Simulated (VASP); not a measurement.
# Eu (Im-3m) in VASP: single point with r2SCAN

Aim: the single point of Eu with r2SCAN.

Program: VASP 6.6.1. These are calculated values, not measurements. Logs are shortened: lines on timing, memory, paths and dates and some standing lists are left out, and cuts for length are marked.

### Step 1. The cell of the first run

Symmetry: Im-3m, No. 229, cubic system. Conventional cell: a = 4.628 Å, b = 4.628 Å, c = 4.628 Å, α = 90.00°, β = 90.00°, γ = 90.00°. Eu (site symmetry m-3m) has 14 Eu at 4.01 to 4.63 Å within 5.3 Å.

### Step 2. Single point, r2SCAN, collinear spin, antiferromagnetic start (49.57 Å³/atom)

Input file POSCAR:

```
Eu
1.0
    4.6283925480      0.0000000000      0.0000000000
    0.0000000000      4.6283925480      0.0000000000
    0.0000000000      0.0000000000      4.6283925480
Eu
2
Direct
    0.0000000000      0.0000000000      0.0000000000
    0.5000000000      0.5000000000      0.5000000000
```

Input file INCAR.step1:

```
SYSTEM = Eu
PREC = Accurate ; ENCUT = 520
ISMEAR = -1 ; SIGMA = 0.05
LREAL = .FALSE. ; LASPH = .TRUE.
NELM = 150 ; ISPIN = 2
MAGMOM = 6.972 -6.972 ; LMAXMIX = 6
NBANDS = 28 ; GGA = PE
ALGO = Normal ; EDIFF = 1E-4
LWAVE = .TRUE. ; LCHARG = .FALSE.
```

Input file INCAR.step2:

```
SYSTEM = Eu
PREC = Accurate ; ENCUT = 520
EDIFF = 1E-6 ; ISMEAR = -1
SIGMA = 0.05 ; LREAL = .FALSE.
LASPH = .TRUE. ; NELM = 150
ALGO = Normal ; ISIF = 2
LWAVE = .FALSE. ; LCHARG = .TRUE.
ISPIN = 2 ; MAGMOM = 6.972 -6.972
LORBIT = 11 ; LMAXMIX = 6
METAGGA = R2SCAN ; LMIXTAU = .TRUE.
LELF = .TRUE. ; LVHAR = .TRUE.
NBANDS = 28 ; ISTART = 1
```

Input file KPOINTS:

```
Automatic mesh
0
G
  9 9 9
  0 0 0
```

Potentials or basis: VASP PAW PBE potentials, release 64 (Eu).

Command:

```sh
$ cat potpaw_PBE.64/Eu/POTCAR > POTCAR
$ cp INCAR.step1 INCAR
$ mpirun -np 1 vasp_std > vasp.out
$ cp INCAR.step2 INCAR
$ mpirun -np 1 vasp_std > vasp.out
```

OUTCAR:

```text
SYSTEM = Eu
   PREC = Accurate
   ENCUT = 520
   EDIFF = 1E-6
   ISMEAR = -1
   LREAL = .FALSE.
   LASPH = .TRUE.
   NELM = 150
   ISIF = 2
   ISPIN = 2
   LORBIT = 11
   METAGGA = R2SCAN
   ISTART = 1

 ion  position               nearest neighbor table
   1  0.000  0.000  0.000-
   2  0.500  0.500  0.500-

  LATTYP: Found a simple cubic cell.
 ALAT       =     4.6283925480

  Lattice vectors:

 A1 = (   4.6283925480,   0.0000000000,   0.0000000000)
 A2 = (   0.0000000000,   4.6283925480,   0.0000000000)
 A3 = (   0.0000000000,   0.0000000000,   4.6283925480)

Analysis of symmetry for initial positions (statically):
=====================================================================
 Subroutine PRICEL returns following result:

  LATTYP: Found a body centered cubic cell.
 ALAT       =     4.6283925480

  Lattice vectors:

 A1 = (   2.3141962740,   2.3141962740,  -2.3141962740)
 A2 = (  -2.3141962740,   2.3141962740,   2.3141962740)
 A3 = (   2.3141962740,  -2.3141962740,   2.3141962740)

   2 primitive cells build up your supercell.

 Routine SETGRP: Setting up the symmetry group for a
 simple cubic supercell.

 Subroutine GETGRP returns: Found 48 space group operations
 (whereof 48 operations were pure point group operations)
 out of a pool of 48 trial point group operations.

The static configuration has the point symmetry O_h .

Analysis of symmetry for dynamics (positions and initial velocities):
=====================================================================
 Subroutine PRICEL returns following result:

  LATTYP: Found a body centered cubic cell.
 ALAT       =     4.6283925480

  Lattice vectors:

 A1 = (   2.3141962740,   2.3141962740,  -2.3141962740)
 A2 = (  -2.3141962740,   2.3141962740,   2.3141962740)
 A3 = (   2.3141962740,  -2.3141962740,   2.3141962740)

   2 primitive cells build up your supercell.

 Routine SETGRP: Setting up the symmetry group for a
 simple cubic supercell.

 Subroutine GETGRP returns: Found 48 space group operations
 (whereof 48 operations were pure point group operations)
 out of a pool of 48 trial point group operations.

The dynamic configuration has the point symmetry O_h .

Analysis of structural, dynamic, and magnetic symmetry:
=====================================================================
 Subroutine PRICEL returns following result:

  LATTYP: Found a body centered cubic cell.
 ALAT       =     4.6283925480

  Lattice vectors:

 A1 = (   2.3141962740,   2.3141962740,  -2.3141962740)
 A2 = (  -2.3141962740,   2.3141962740,   2.3141962740)
 A3 = (   2.3141962740,  -2.3141962740,   2.3141962740)

   2 primitive cells build up your supercell.

 Routine SETGRP: Setting up the symmetry group for a
 simple cubic supercell.

 Subroutine GETGRP returns: Found 48 space group operations
 (whereof 48 operations were pure point group operations)
 out of a pool of 48 trial point group operations.

The overall configuration has the point symmetry O_h .

 Subroutine INISYM returns: Found 48 space group operations
 (whereof 48 operations are pure point group operations),
 and found     2 'primitive' translations

----------------------------------------------------------------------------------------

                                     Primitive cell

  volume of cell :      49.5748

  direct lattice vectors                    reciprocal lattice vectors
     2.314196274  2.314196274 -2.314196274     0.216057733  0.216057733  0.000000000
    -2.314196274  2.314196274  2.314196274    -0.000000000  0.216057733  0.216057733
     2.314196274 -2.314196274  2.314196274     0.216057733  0.000000000  0.216057733

  length of vectors
     4.008305525  4.008305525  4.008305525     0.305551776  0.305551776  0.305551776

  position of ions in fractional coordinates (direct lattice)
     0.000000000  0.000000000  0.000000000

  ion indices of the primitive-cell ions
   primitive index   ion index
                 1           1

----------------------------------------------------------------------------------------

 KPOINTS: Automatic mesh

Automatic generation of k-mesh.
 Grid dimensions read from file:
 generate k-points for:    9    9    9

 Generating k-lattice:

  Cartesian coordinates                     Fractional coordinates (reciprocal lattice)
     0.024006415  0.000000000  0.000000000     0.111111111  0.000000000  0.000000000
     0.000000000  0.024006415  0.000000000     0.000000000  0.111111111  0.000000000
     0.000000000  0.000000000  0.024006415     0.000000000  0.000000000  0.111111111

  Length of vectors
     0.024006415  0.024006415  0.024006415

  Shift w.r.t. Gamma in fractional coordinates (k-lattice)
     0.000000000  0.000000000  0.000000000

 Subroutine IBZKPT returns following result:
 ===========================================

 Found     35 irreducible k-points:

 Following reciprocal coordinates:
            Coordinates               Weight
  0.000000  0.000000  0.000000      1.000000
  0.111111  0.000000  0.000000      6.000000
  0.222222  0.000000  0.000000      6.000000
  0.333333  0.000000  0.000000      6.000000
  0.444444  0.000000  0.000000      6.000000
  0.111111  0.111111  0.000000     12.000000
[... 16 lines left out ...]
  0.333333  0.333333  0.111111     24.000000
  0.444444  0.333333  0.111111     48.000000
 [... further k-points ...]
   k-points           NKPTS =     35   k-points in BZ     NKDIM =     35   number of bands    NBANDS=     28
   number of dos      NEDOS =    301   number of ions     NIONS =      2
   total plane-waves  NPLWV =  46656
   dimension x,y,z NGX =    36 NGY =   36 NGZ =   36
   dimension x,y,z NGXF=    72 NGYF=   72 NGZF=   72
   ions per type =               2
   NGX,Y,Z   is equivalent  to a cutoff of  12.93, 12.93, 12.93 a.u.
   NGXF,Y,Z  is equivalent  to a cutoff of  25.86, 25.86, 25.86 a.u.
 SYSTEM =  Eu
   PREC   = accura    normal or accurate (medium, high low for compatibility)
   ISTART =      1    job   : 0-new  1-cont  2-samecut
   ICHARG =      0    charge: 1-file 2-atom 10-const
   ISPIN  =      2    spin polarized calculation?
   LNONCOLLINEAR =      F non collinear calculations
   LSORBIT =      F    spin-orbit coupling
   LASPH  =      T    aspherical Exc in radial PAW
   ENCUT  =  520.0 eV  38.22 Ry    6.18 a.u.   8.61  8.61  8.61*2*pi/ulx,y,z
   NELM   =    150;   NELMIN=  2; NELMDL=  0     # of ELM steps
   EDIFF  = 0.1E-05   stopping-criterion for ELM
   LREAL  =      F    real-space projection
[... 7 lines left out ...]
   TEBEG  =    0.0;   TEEND  =   0.0 temperature during run
   PSTRESS=    0.0 pullay stress
   NELECT =      34.0000    total number of electrons
   NUPDOWN=      -1.0000    fix difference up-down
   EMIN   =  10.00;   EMAX   =-10.00  energy-range for DOS
   EFERMI =   0.00;   METHOD = LEGACY
   ISMEAR =    -1;   SIGMA  =   0.05  broadening in eV -4-tet -1-fermi 0-gaus
   EFERMI_NEDOS =   21; number of points for ismear=-14 and -15
   IALGO  =     38    algorithm
   IMIX   =      4    mixing-type and parameters
     AMIX     =   0.40;   BMIX     =  1.00
     AMIX_MAG =   1.60;   BMIX_MAG =  1.00
  volume/ion in A,a.u.               =      49.57       334.55
  Fermi-wavevector in a.u.,A,eV,Ry     =   1.145876  2.165392 17.864882  1.313032
  Thomas-Fermi vector in A             =   2.282563
   LORBIT       =     11    0 simple, 1 ext, 2 COOP (PROOUT), +10 PAW based schemes
   METAGGA = R2SCAN    functional components
   LHFCALC =     F    Hartree Fock is set to
   AEXX    =    0.0000 exact exchange contribution
   IVDW    =     0    specifies the selected vdW correction
   LEPSILON=     F    determine dielectric tensor
   LRPA    =     F    only Hartree local field effects (RPA)
 spin polarized calculation
  energy-cutoff  :      520.00
  volume of cell :       99.15
 maximum number of plane-waves:      2721
 NGX is ok and might be reduce to    36

 number of electron      34.0000013 magnetization      -0.0000000

 number of electron      34.0000013 magnetization       0.0000000

 Free energy of the ion-electron system (eV)
  ---------------------------------------------------
  ext. energy  EPLUGINS =         0.00000000
  ---------------------------------------------------
  free energy    TOTEN  =       -79.12068606 eV

  energy without entropy =      -79.09435542  energy(sigma->0) =      -79.10752074

 E-fermi :   1.4797     XC(G=0):  -8.6653

 val. band max:        1.4761829218   @ k =   0.2222   0.2222   0.0000
 cond. band min:       1.5098301310   @ k =   0.4444   0.4444   0.3333
 fundamental gap:      0.0336472092
 Fermi energy:         1.4797422010

 spin component 1

 k-point     1 :       0.0000    0.0000    0.0000
  band No.  band energies     occupation
      1     -41.6045      1.00000
      2     -37.8980      1.00000
      3     -19.7726      1.00000
      4     -19.7726      1.00000
      5     -19.7726      1.00000
      6     -17.1699      1.00000
[... 20 lines left out ...]
     27       7.2635      0.00000
     28       7.2645      0.00000
[... 683 lines left out ...]
 k-point    24 :       0.4444    0.3333    0.1111
  band No.  band energies     occupation
      1     -41.6025      1.00000
      2     -37.8952      1.00000
      3     -19.8129      1.00000
      4     -19.8024      1.00000
      5     -19.7685      1.00000
      6     -17.2250      1.00000
[... 20 lines left out ...]
     27       7.3136      0.00000
     28       7.3844      0.00000

 [... further k-points ...]

 spin component 2

 k-point     1 :       0.0000    0.0000    0.0000
  band No.  band energies     occupation
      1     -41.6045      1.00000
      2     -37.8980      1.00000
      3     -19.7726      1.00000
      4     -19.7726      1.00000
      5     -19.7726      1.00000
      6     -17.1699      1.00000
[... 20 lines left out ...]
     27       7.2635      0.00000
     28       7.2636      0.00000
[... 683 lines left out ...]
 k-point    24 :       0.4444    0.3333    0.1111
  band No.  band energies     occupation
      1     -41.6025      1.00000
      2     -37.8952      1.00000
      3     -19.8129      1.00000
      4     -19.8024      1.00000
      5     -19.7685      1.00000
      6     -17.2250      1.00000
[... 20 lines left out ...]
     27       7.3131      0.00000
     28       7.3809      0.00000

 [... further k-points ...]
[... 5 lines left out ...]
  --------------------------------------------------------------------------------------
  -------------------------------------------------------------------------------------
  Total       -0.9766397     -0.9766397     -0.9766397      0.0000000      0.0000000      0.0000000
  in kB      -15.7817223    -15.7817223    -15.7817223      0.0000000      0.0000000      0.0000000
  external PRESSURE =     -15.7817223 kB  Pullay stress =       0.0000000 kB

 VOLUME and BASIS-vectors are now :
 -----------------------------------------------------------------------------
  energy-cutoff  :      520.00
  volume of cell :       99.15
      direct lattice vectors                 reciprocal lattice vectors
     4.628392548  0.000000000  0.000000000     0.216057733  0.000000000  0.000000000
     0.000000000  4.628392548  0.000000000     0.000000000  0.216057733  0.000000000
     0.000000000  0.000000000  4.628392548     0.000000000  0.000000000  0.216057733

 POSITION                                       TOTAL-FORCE (eV/Angst)
 -----------------------------------------------------------------------------------
      0.00000      0.00000      0.00000        -0.000000     -0.000000      0.000000
      2.31420      2.31420      2.31420         0.000000      0.000000     -0.000000
 -----------------------------------------------------------------------------------
    total drift:                                0.000000      0.000000      0.000000

  FREE ENERGIE OF THE ION-ELECTRON SYSTEM (eV)
  ---------------------------------------------------
  free  energy   TOTEN  =       -79.1206860625 eV

  energy  without entropy=      -79.0943554208  energy(sigma->0) =      -79.10752074

 total charge

# of ion       s       p       d       f       tot
--------------------------------------------------
    1        2.083   5.767   0.207   6.730  14.787
    2        2.083   5.767   0.207   6.730  14.787
--------------------------------------------------
tot          4.166  11.535   0.413  13.460  29.573

 magnetization (x)

# of ion       s       p       d       f       tot
--------------------------------------------------
    1       -0.008  -0.189   0.060   6.727   6.591
    2        0.008   0.189  -0.060  -6.727  -6.591
--------------------------------------------------
tot          0.000   0.000   0.000   0.000   0.000
```

Run time: 22 min. Hardware: 1 thread of Intel Xeon 8481C, shared host; peak memory 0.36 GiB.

What came out:

* Free energy: -79.1207 eV
* Pressure: -1.6 GPa
* Band gap on the k mesh: zero (filled and empty bands overlap)
* Net moment: 0.00 μB per cell
* Site moments: Eu +6.59, -6.59 μB
* Valence electrons inside the program's atomic spheres: Eu 14.79

Caveat: the antiferromagnetic order is the one typed at the start, and another may lie lower; the PAW data sets were made with another functional, which shifts forces and pressure a little; spin-orbit coupling is left out, which moves the levels of the heavy elements; semilocal functionals describe open f shells poorly, which spoils levels, moments and volumes.

The gap in the log of VASP goes by the Fermi energy; the results here count the filled bands.